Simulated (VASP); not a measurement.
A run of VASP 6.6.1 is set up as follows.

File INCAR:

```
SYSTEM = HfTi2Ge3
PREC     = Accurate       ! precision mode
ENCUT    = 500            ! plane-wave cutoff, eV
EDIFF    = 1E-6           ! SCF threshold, eV
ISMEAR   = 0              ! smearing method
SIGMA    = 0.2            ! smearing width, eV
LREAL    = .False.        ! projectors in reciprocal space
LASPH    = .True.         ! aspherical terms in the spheres
NELM     = 120            ! most SCF steps
ALGO     = Normal         ! electronic algorithm
ISIF     = 2              ! what is computed and relaxed
LWAVE    = .False.        ! write WAVECAR
LCHARG   = .False.        ! write CHGCAR
GGA      = PE             ! functional
NBANDS   = 47             ! bands
GGA_COMPAT= .False.
```

File KPOINTS:

```
Automatic mesh
0
Gamma
  5 5 2
  0 0 0
```

POSCAR

```
HfTi2Ge3
1.0
    3.4909106019      0.0000000000      0.0000000000
    0.0000000000      3.4909106019      0.0000000000
    0.0000000000      0.0000000000      8.5071019743
Hf Ti Ge
1 2 3
Direct
    0.5000000000      0.5000000000      0.1699929772
    0.0000000000      0.0000000000      0.9808411443
    0.5000000000      0.5000000000      0.5153662701
    0.0000000000      0.0000000000      0.6567661259
    0.0000000000      0.0000000000      0.3342067071
    0.5000000000      0.5000000000      0.8428267854
```

Potentials or basis: VASP PAW PBE potentials, release 64 (Hf_pv, Ti_sv, Ge_d).

Launch:

```bash
$ cat potpaw_PBE.64/Hf_pv/POTCAR potpaw_PBE.64/Ti_sv/POTCAR potpaw_PBE.64/Ge_d/POTCAR > POTCAR
$ mpirun -np 1 vasp_std > vasp.out
```

Q: What does it give for the largest force?

A: 0.043 eV/Å.

Q: What does it give for the pressure?

A: -0.1 GPa.

Q: Predict the band gap on the k mesh.

A: Zero (bands 38 and 39 overlap by 1.02 eV).

Stress tensor (GPa, compression positive):
```
-0.09  0.00  0.00
 0.00 -0.09  0.00
 0.00  0.00 -0.25
```

Caveat: the k points lie up to 0.37 Å⁻¹ apart, too coarse for converged energies and pressures of a metal; spin-orbit coupling is left out, which moves the levels of the heavy elements.

Run time: the PBE single point behind this (6 atoms in its input) took 72 s of wall time on one MPI rank of Intel Xeon 8481C. The host was shared with other jobs.
